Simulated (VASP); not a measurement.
# GaN: single point with PBE

Crystal: GaN.

```
CELL_PARAMETERS angstrom
2.27424 -2.27424 0.00000
2.27424 0.00000 -2.27424
6.06448 3.79047 3.79047
ATOMIC_POSITIONS crystal
Ga 0.73613 0.73613 0.79170
Ga 0.18056 0.18056 0.45837
Ga 0.62499 0.62499 0.12503
N 0.37502 0.37502 0.87503
N 0.81945 0.81945 0.54170
N 0.26388 0.26388 0.20837
```

```yaml
Program: VASP 6.6.1
Task: single point
Functional: PBE
Potentials_or_basis: VASP PAW PBE potentials, release 64 (Ga_d, N)
Cutoff: 520 eV
k_mesh: 10 × 10 × 4
Occupations: gaussian, width 0.05 eV
Spin: no spin polarisation
Dipole_correction: no
Further_INCAR_settings: ALGO = Normal; EDIFF = 1e-06; NBANDS = 36
```

```yaml
Pressure: 0.7 GPa
Largest_force: 0.799 eV/Å
Band_gap_on_the_k_mesh: 0.14 eV, indirect (least direct gap 0.16 eV)
```

Forces in eV/Å, atoms in the order of the input:
```
Ga  -0.461 -0.462 -0.462
Ga   0.326  0.326  0.326
Ga   0.274  0.274  0.274
N   -0.290 -0.291 -0.291
N   -0.225 -0.224 -0.224
N    0.376  0.376  0.376
```

Stress tensor (GPa, compression positive):
```
0.72 5.97 5.97
5.97 0.72 5.97
5.97 5.97 0.72
```

Levels at points of the mesh, in eV from the valence-band top:
```tsv
k point	band 23	band 24	band 25	band 26	band 27	band 28	band 29	band 30	band 31	band 32
(0.00, 0.00, 0.00)	-0.92	-0.92	-0.54	-0.54	-0.02	0.14	3.29	3.62	6.79	8.46
(0.50, 0.00, 0.00)	-3.06	-2.61	-2.45	-1.46	-1.12	1.42	3.43	4.97	5.42	6.99
(0.50, 0.50, 0.00)	-3.48	-3.25	-2.14	-1.76	-0.35	1.94	3.45	4.38	5.72	6.22
(0.00, 0.00, 0.50)	-1.59	-1.09	-1.09	-0.43	-0.43	1.37	2.55	4.04	6.99	8.46
(0.50, 0.00, 0.50)	-3.48	-3.25	-2.14	-1.76	-0.35	1.94	3.45	4.38	5.72	6.22
(0.50, 0.50, 0.50)	-3.06	-2.61	-2.45	-1.46	-1.12	1.42	3.43	4.97	5.42	6.99
```

It took 6.3 min on 1 thread of Intel(R) Xeon(R) Platinum 8488C (Sapphire Rapids) (shared host), peak memory 0.33 GiB.

A k mesh can miss the band edges.
